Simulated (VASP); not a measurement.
Write the native input for VASP 6.6.1 that does the following.

- Task: single point
- Functional: PBE
- Potentials or basis: VASP PAW PBE potentials, release 64 (Si)
- Cutoff: 400 eV
- k mesh: 2 × 2 × 2
- Occupations: gaussian, width 0.05 eV
- Spin: no spin polarisation
- Dipole correction: no
- Further INCAR settings: ALGO = Normal; EDIFF = 1e-06; NBANDS = 48

The structure of Si (a cell with a defect) lies in POSCAR:

```
Si
1.0
    0.0000000000      5.4300000000      5.4300000000
    5.4300000000      0.0000000000      5.4300000000
    5.4300000000      5.4300000000      0.0000000000
Si
17
Direct
    0.0053357274     -0.0098939227      0.0057173112
    0.1193465930      0.1198453039      0.1482281768
   -0.0407544199      0.0160116943      0.5158081952
    0.1195152855      0.1196644567      0.6194484346
    0.0051776243      0.5060315838      0.0058087477
    0.1487088398      0.6195215470      0.1193653775
    0.0052757827      0.5059360037      0.4899529466
    0.1193347145      0.6484468692      0.6196347145
    0.4981262431     -0.0017750460      0.0125221915
    0.6335004604      0.1212938306      0.1260234807
    0.4982935543     -0.0019539595      0.4979681400
    0.5879171271      0.1396670350      0.6396060773
    0.5223852670      0.4949895028     -0.0051821363
    0.6333409761      0.6262695212      0.1262619705
    0.4980638122      0.5125667587      0.4981905157
    0.6334625230      0.6261175875      0.6211426335
    0.1966313996      0.2702069061      0.7699879374
```

One way to write it, as run:

INCAR

```
ALGO = Normal ; EDIFF = 1E-6
ENCUT = 400 ; GGA = PE
GGA_COMPAT = False ; ISIF = 2
ISMEAR = 0 ; LASPH = True
LCHARG = True ; LELF = True
LREAL = False ; LVHAR = True
LWAVE = False ; NBANDS = 48
NELM = 120 ; PREC = Accurate
SIGMA = 0.05
```

KPOINTS

```
k-points
0
Gamma
  2 2 2
```

Potentials or basis: VASP PAW PBE potentials, release 64 (Si).

The run is started by

```console
$ cat potpaw_PBE.64/Si/POTCAR > POTCAR
$ mpirun -np 1 vasp_std > vasp.out
```

It gave:

```json
{
  "Pressure": "5.0 GPa",
  "Largest force": "0.303 eV/Å",
  "Band gap on the k mesh": "zero (bands 34 and 35 overlap by 0.13 eV)"
}
```

Caveat: the k points lie up to 0.50 Å⁻¹ apart.

Wall time 110 s on 1 thread of Intel Xeon 8481C, on a shared host, peak memory 0.34 GiB.
